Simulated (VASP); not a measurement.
Here is a VASP 6.6.1 calculation.

File POSCAR:

```
ZrTiSe3
1.0
    6.4161300000      0.0791850000      0.0045930000
    0.0476280000      3.7306130000     -0.0125810000
    0.0046680000     -0.0212590000      6.0570860000
Se Ti Zr
3 1 1
Direct
    0.2607780000      0.9831990000      0.3229860000
    0.2501080000      0.4869110000      0.8387260000
    0.7575170000      0.4385420000      0.1916810000
    0.9622070000      0.9857890000      0.0363310000
    0.9975080000      0.4590760000      0.4757340000
```

Contents of INCAR.step1:

```
SYSTEM = ZrTiSe3
PREC = Accurate ; ENCUT = 440
ISMEAR = -1 ; SIGMA = 0.0218
LREAL = .FALSE. ; LASPH = .TRUE.
NELM = 120 ; NBANDS = 29
GGA = PE ; ALGO = Normal
EDIFF = 1E-5 ; LWAVE = .TRUE.
LCHARG = .FALSE. ; GGA_COMPAT = .FALSE.
```

The input INCAR.step2:

```
SYSTEM = ZrTiSe3
PREC = Accurate ; ENCUT = 440
EDIFF = 1E-6 ; ISMEAR = -1
SIGMA = 0.0218 ; LREAL = .FALSE.
LASPH = .TRUE. ; NELM = 120
ALGO = Normal ; ISIF = 2
LWAVE = .FALSE. ; LCHARG = .TRUE.
METAGGA = R2SCAN ; LMIXTAU = .TRUE.
LELF = .TRUE. ; LVHAR = .TRUE.
NBANDS = 29 ; ISTART = 1
GGA_COMPAT = .FALSE.
```

Contents of KPOINTS:

```
Automatic mesh
0
Gamma
  3 5 3
  0.5 0.5 0
```

Potentials or basis: VASP PAW PBE potentials, release 64 (Se, Ti_sv, Zr_sv).

Launch:

```sh
$ cat potpaw_PBE.64/Se/POTCAR potpaw_PBE.64/Ti_sv/POTCAR potpaw_PBE.64/Zr_sv/POTCAR > POTCAR
$ cp INCAR.step1 INCAR
$ mpirun -np 1 vasp_std > vasp.out
$ cp INCAR.step2 INCAR
$ mpirun -np 1 vasp_std > vasp.out
```

**Question.** Estimate the pressure.

**Answer.** 1.3 GPa.

**Question.** Predict the band gap on the k mesh.

**Answer.** Zero (bands 21 and 22 overlap by 0.08 eV).

**Question.** Estimate the largest force.

**Answer.** 5.940 eV/Å.

Forces on the atoms (eV/Å):
```
Se  -0.910 -0.353  0.163
Se  -1.979 -0.094  0.131
Se  -4.116  1.351 -2.550
Ti   2.755 -1.455 -1.856
Zr   4.251  0.552  4.112
```

Caveat: the stress differs along the axes, from -2 to 5 GPa; the PAW data sets were made with another functional, which shifts forces and pressure a little.

Time and hardware: the r2SCAN single point behind this (5 atoms in its input) took 5.1 min of wall time on one MPI rank of Intel Xeon 8481C. The host was shared with other jobs.
